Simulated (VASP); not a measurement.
# CrSiC (P1) in VASP: notebook, part 2 of 2

VASP 6.6.1. The steps go on from the part before.

### Step 3. Single point, PBE, collinear spin, ferromagnetic start

INCAR reads:

```
SYSTEM = CrSiC
ALGO = Normal
EDIFF = 1E-6
ENCUT = 520
GGA = PE
GGA_COMPAT = .False.
ISIF = 2
ISMEAR = -1
ISPIN = 2
LASPH = .True.
LCHARG = .False.
LMAXMIX = 4
LORBIT = 11
LREAL = .False.
LWAVE = .False.
MAGMOM = 2.1 0 0
NBANDS = 21
NELM = 200
PREC = Accurate
SIGMA = 0.1
```

KPOINTS reads:

```
k-points
0
Gamma
  6 6 6
  0 0 0
```

POSCAR reads:

```
CrSiC
1.0
    3.4462990000     -0.0679520000     -0.0328670000
   -1.7819980000      2.8952650000     -0.0238230000
   -0.0320590000     -0.0453410000      3.1331820000
Cr C Si
1 1 1
Direct
    0.0016220000      0.9934790000      0.9676560000
    0.6391750000      0.2989120000      0.5253690000
    0.2247110000      0.6080640000      0.5267620000
```

Potentials or basis: VASP PAW PBE potentials, release 64 (Cr_pv, C, Si).

On the command line:

```
cat potpaw_PBE.64/Cr_pv/POTCAR potpaw_PBE.64/C/POTCAR potpaw_PBE.64/Si/POTCAR > POTCAR
mpirun -np 1 vasp_std > vasp.out
```

OUTCAR:

```text
SYSTEM = CrSiC
   EDIFF = 1E-6
   ENCUT = 520
   GGA = PE
   ISIF = 2
   ISMEAR = -1
   ISPIN = 2
   LASPH = .True.
   LORBIT = 11
   LREAL = .False.
   NELM = 200
   PREC = Accurate

 ion  position               nearest neighbor table
   1  0.002  0.993  0.968-   3 2.29   3 2.30   2 2.35   2 2.39   2 2.44   3 2.48   2 2.51   3 2.55
                             3 2.61   3 2.90
   2  0.639  0.299  0.525-   3 1.70   3 1.98   3 2.18   1 2.35   1 2.39   1 2.44   1 2.51
   3  0.225  0.608  0.527-   2 1.70   2 1.98   2 2.18   1 2.29   1 2.30   1 2.48   1 2.55   1 2.61
                             1 2.90

  LATTYP: Found a triclinic cell.
 ALAT       =     3.2812818188
 B/A-ratio  =     1.0361196461
 C/A-ratio  =     0.9550152104
 COS(alpha) =     0.0139655333
 COS(beta)  =     0.0349302447
 COS(gamma) =     0.4680466567

  Lattice vectors:

 A1 = (  -1.6643010000,  -2.8273130000,   0.0566900000)
[... 789 lines left out ...]
      6       6.8242      1.00000
[... 565 lines left out ...]
     20      23.7115      0.00000
     21      24.1809      0.00000

 [... further k-points ...]

------------------------ aborting loop because EDIFF is reached ----------------------------------------

  FORCE on cell =-STRESS in cart. coord.  units (eV):
  Direction    XX          YY          ZZ          XY          YZ          ZX
  --------------------------------------------------------------------------------------
  -------------------------------------------------------------------------------------
  Total        4.4715541      1.5522012      3.1813041      0.5431152     -0.3085461     -0.8081234
  in kB      232.0482349     80.5504174    165.0915941     28.1845906    -16.0117909    -41.9370083
  external PRESSURE =     159.2300821 kB  Pullay stress =       0.0000000 kB

 VOLUME and BASIS-vectors are now :
 -----------------------------------------------------------------------------
  energy-cutoff  :      520.00
  volume of cell :       30.87
      direct lattice vectors                 reciprocal lattice vectors
     3.446299000 -0.067952000 -0.032867000     0.293786221  0.180867874  0.005623428
    -1.781998000  2.895265000 -0.023823000     0.006944265  0.349707858  0.005131757
    -0.032059000 -0.045341000  3.133182000     0.003134610  0.004556286  0.319262360

 POSITION                                       TOTAL-FORCE (eV/Angst)
 -----------------------------------------------------------------------------------
     -1.79581      2.83240      3.00812         0.111711      0.209624      1.210523
      1.65328      0.79818      1.61795        -4.486179     -2.599946      0.258504
     -0.32604      1.72135      1.62857         4.374468      2.390322     -1.469027
 -----------------------------------------------------------------------------------
    total drift:                                0.000049     -0.000220     -0.000242

  FREE ENERGIE OF THE ION-ELECTRON SYSTEM (eV)
  ---------------------------------------------------
  free  energy   TOTEN  =       -20.8508335693 eV

  energy  without entropy=      -20.7868776499  energy(sigma->0) =      -20.81885561

 total charge

# of ion       s       p       d       tot
------------------------------------------
    1        0.249   6.244   4.441  10.934
    2        0.884   1.515   0.000   2.398
    3        0.729   1.026   0.000   1.755
--------------------------------------------------
tot          1.862   8.784   4.441  15.088

 magnetization (x)

# of ion       s       p       d       tot
------------------------------------------
    1        0.021   0.016   2.307   2.344
    2        0.013  -0.008   0.000   0.005
    3       -0.017  -0.026   0.000  -0.043
--------------------------------------------------
tot          0.017  -0.018   2.307   2.306
```

OSZICAR:

```text
N       E                     dE             d eps       ncg     rms          rms(c)
DAV:   1     0.145729129266E+03    0.14573E+03   -0.95979E+03  9408   0.975E+02
DAV:   2    -0.180672804954E+02   -0.16380E+03   -0.15600E+03  9971   0.285E+02
DAV:   3    -0.249427369555E+02   -0.68755E+01   -0.67484E+01 11370   0.602E+01
DAV:   4    -0.250240999490E+02   -0.81363E-01   -0.81254E-01 10506   0.675E+00
DAV:   5    -0.250249368421E+02   -0.83689E-03   -0.83686E-03 11044   0.725E-01    0.200E+01
DAV:   6    -0.294971331521E+02   -0.44722E+01   -0.88556E+01 11206   0.634E+01    0.286E+01
DAV:   7    -0.207240173264E+02    0.87731E+01   -0.44366E+01 10508   0.548E+01    0.548E+00
DAV:   8    -0.207278523488E+02   -0.38350E-02   -0.11252E+00 10358   0.600E+00    0.256E+00
DAV:   9    -0.208122967120E+02   -0.84444E-01   -0.16832E-01 11146   0.224E+00    0.209E+00
DAV:  10    -0.208401260025E+02   -0.27829E-01   -0.38529E-02 11042   0.120E+00    0.130E+00
DAV:  11    -0.208502838679E+02   -0.10158E-01   -0.32742E-02 11111   0.988E-01    0.716E-01
DAV:  12    -0.208502786473E+02    0.52206E-05   -0.36027E-03 10758   0.412E-01    0.360E-01
DAV:  13    -0.208508177565E+02   -0.53911E-03   -0.16622E-03 10728   0.287E-01    0.104E-01
DAV:  14    -0.208508354923E+02   -0.17736E-04   -0.12559E-04 10233   0.830E-02    0.511E-02
DAV:  15    -0.208508323471E+02    0.31452E-05   -0.10204E-05 10958   0.228E-02    0.247E-02
DAV:  16    -0.208508336612E+02   -0.13141E-05   -0.77927E-06  8154   0.192E-02    0.774E-03
DAV:  17    -0.208508335693E+02    0.91971E-07   -0.56028E-07  4964   0.658E-03
   1 F= -.20850834E+02 E0= -.20818856E+02  d E =-.639559E-01  mag=     2.3912
```

It took 2.5 min on 1 thread of Intel Xeon 8259CL, shared host; peak memory 0.25 GiB.

What came out:

```
Free energy                                           : -20.8508 eV
Pressure                                              : 15.9 GPa
Largest force                                         : 5.197 eV/Å
Net moment                                            : 2.39 μB per cell
Site moments                                          : Cr +2.34; C +0.01; Si -0.04 μB
Valence electrons inside the program's atomic spheres : Cr 10.93; C 2.40; Si 1.75
```

Forces in eV/Å, atoms in the order of the input:
```
Cr   0.112  0.210  1.211
C   -4.486 -2.600  0.259
Si   4.374  2.390 -1.469
```

Stress tensor (GPa, compression positive):
```
23.20  2.82 -4.19
 2.82  8.06 -1.60
-4.19 -1.60 16.51
```

Levels at points of the mesh, in eV from the Fermi level:
Spin up:
```
           k point  band 8  band 9  band 10  band 11  band 12  band 13  band 14  band 15
(0.00, 0.00, 0.00)   -2.77   -2.06    -1.60    -0.82    -0.34     0.26     2.42     4.39
(0.50, 0.00, 0.00)   -3.38   -1.38    -1.16    -0.64     0.49     1.86     4.07     4.08
(0.00, 0.50, 0.00)   -3.73   -1.35    -1.05    -0.64     0.31     1.61     4.25     5.56
(0.50, 0.50, 0.00)   -4.01   -1.19    -0.95    -0.90     0.70     1.91     4.28     5.21
(0.00, 0.00, 0.50)   -2.91   -2.28    -1.45    -1.24    -0.51     1.21     2.84     6.21
(0.50, 0.00, 0.50)   -5.01   -0.89    -0.44    -0.34     0.71     1.17     2.04     5.37
(0.00, 0.50, 0.50)   -4.94   -1.62    -0.84    -0.43     0.93     1.24     1.53     5.05
(0.50, 0.50, 0.50)   -4.69   -1.28    -0.86    -0.55     0.48     0.90     2.15     5.93
```
Spin down:
```csv
k point,band 6,band 7,band 8,band 9,band 10,band 11,band 12,band 13
"(0.00, 0.00, 0.00)",-4.38,-3.53,-2.51,-0.99,-0.31,0.75,1.14,1.69
"(0.50, 0.00, 0.00)",-5.45,-3.47,-2.67,0.24,0.83,1.21,1.44,2.94
"(0.00, 0.50, 0.00)",-5.99,-3.88,-3.08,0.21,1.00,1.17,1.52,2.96
"(0.50, 0.50, 0.00)",-5.88,-3.56,-3.22,0.47,0.96,1.23,1.82,3.10
"(0.00, 0.00, 0.50)",-5.04,-3.53,-2.00,-0.62,0.04,0.21,1.18,1.83
"(0.50, 0.00, 0.50)",-5.98,-5.58,-4.82,0.40,1.35,2.11,2.11,2.80
"(0.00, 0.50, 0.50)",-6.17,-5.60,-4.36,-1.06,1.28,2.13,2.39,2.82
"(0.50, 0.50, 0.50)",-6.14,-5.96,-4.01,-0.48,1.28,1.99,2.15,2.61
```

Caveat: the k points lie up to 0.36 Å⁻¹ apart; an empty level that is flat over the whole mesh marks a ghost state of the potentials, not a band; forces of over 1 eV/Å act on the atoms, so gaps and moduli don't describe the material at rest.
